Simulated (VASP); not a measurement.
WS2, 9 atoms in the cell. The cell holds a slab with vacuum, 9 atoms: a = 5.423 Å, b = 5.423 Å, c = 24.442 Å, α = 90.00°, β = 90.00°, γ = 120.00°. 

* Program: VASP 6.6.1
* Task: single point
* Functional: PBEsol
* Dispersion: D4
* Potentials or basis: VASP PAW PBE potentials, release 64 (S, W_sv)
* Cutoff: 400 eV
* k mesh: 9 × 9 × 1
* Occupations: gaussian, width 0.04 eV
* Spin: no spin polarisation
* Dipole correction: yes
* Further INCAR settings: ALGO = Normal; EDIFF = 1e-06; NBANDS = 49; NELMDL = -8

Potentials or basis: VASP PAW PBE potentials, release 64 (S, W_sv).

Command:

```bash
$ cat potpaw_PBE.64/S/POTCAR potpaw_PBE.64/W_sv/POTCAR > POTCAR
$ mpirun -np 1 vasp_std > vasp.out
```

Hardware: 1 thread of Intel(R) Xeon(R) Platinum 8259CL CPU @ 2.50GHz (Skylake/Cascade Lake) (shared host).

**Question.** How long does it take, and how much memory?

**Answer.** Wall time 11 min on 1 thread of Intel(R) Xeon(R) Platinum 8259CL CPU @ 2.50GHz (Skylake/Cascade Lake), on a shared host, peak memory 0.58 GiB. Counts: scf iterations 27, k points 15.
